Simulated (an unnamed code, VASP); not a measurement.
# TaC: VASP beside the unnamed code

Contents of INCAR:

```
ALGO     = Normal         # electronic algorithm
EDIFF    = 1E-7           # SCF threshold, eV
EDIFFG   = -0.01          # ionic threshold
ENCUT    = 600            # plane-wave cutoff, eV
GGA      = CA             # functional
GGA_COMPAT= False        
IBRION   = 2              # ionic algorithm
ISIF     = 3              # what is computed and relaxed
ISMEAR   = -1             # smearing method
LASPH    = True           # aspherical terms in the spheres
LCHARG   = False          # write CHGCAR
LREAL    = False          # projectors in reciprocal space
LWAVE    = False          # write WAVECAR
NELM     = 120            # most SCF steps
NELMIN   = 4            
NSW      = 80             # ionic steps
PREC     = Accurate       # precision mode
SIGMA    = 0.05           # smearing width, eV
```

KPOINTS

```
k-points
0
Gamma
  10 10 10
```

The input POSCAR:

```
TaC
1.0
    0.0000000000      2.2230000000      2.2230000000
    2.2230000000      0.0000000000      2.2230000000
    2.2230000000      2.2230000000      0.0000000000
Ta C
1 1
Direct
    0.0000000000      0.0000000000      0.0000000000
    0.5000000000      0.5000000000      0.5000000000
```

The input input.yaml:

```yaml
crystal:
  lattice:
    - [0.0, 2.223, 2.223]
    - [2.223, 0.0, 2.223]
    - [2.223, 2.223, 0.0]
  atoms:
    - { symbol: Ta, position: [0.0, 0.0, 0.0] }
    - { symbol: C, position: [0.5, 0.5, 0.5] }
kpoints:
  mp_grid: { grid: [10, 10, 10] }
scf:
  occupations: { method: fermi_dirac, width: 0.05 }
hamiltonian:
  xc: lda
  pseudopotentials: { kind: all_electron, lapw: { basis_error: 0.001 } }
output:
  forces: true
  stress: true
relax:
  f_tol: 0.01
  max_steps: 60
  cell: {}
```

Alike in both runs: task relaxation of cell and atoms; functional LDA; k mesh 10 × 10 × 10; occupations fermi-dirac, width 0.05 eV; no spin polarisation.

|  | VASP | unnamed code |
| --- | --- | --- |
| version | VASP 6.6.1 | unnamed code |
| potentials or method | VASP PAW LDA potentials, release 64 (Ta_pv, C), cutoff 600 eV | all-electron LAPW, scalar-relativistic |

VASP gave:

| Property | Result |
| --- | --- |
| relaxed volume (Å³/atom) | 10.80 |
| relaxed cell length with the largest relative difference (Å) | 3.126 |

Task: Estimate the unnamed code's values.

Result: Relaxed volume (Å³/atom): 10.74; relaxed cell length with the largest relative difference (Å): 3.120.

LDA's correlation is that of Perdew and Zunger in VASP and of Perdew and Wang (1992) in the unnamed code. The unnamed code ran all-electron here, and VASP with PAW potentials.

Spin-orbit coupling is off throughout.

Time and hardware:

|  | VASP | unnamed code |
| --- | --- | --- |
| wall time | not given | 37 s |
| run on | 1 core | 1 thread |
| processor | Intel Xeon 8259CL | Arm Neoverse V1 |
| launch command | `mpirun -np 1 vasp_std > vasp.out` | `dft run input.yaml --threads 1 --pin off --max-ram 3072MiB --backend cpu --events-out ev --progress --plain --runs-dir out` |

Each run was timed once on a shared host, so it is rough. The unnamed code's time covers its whole relaxation, of 5 steps. The unnamed code was a development build. These times show the scale of the cost.
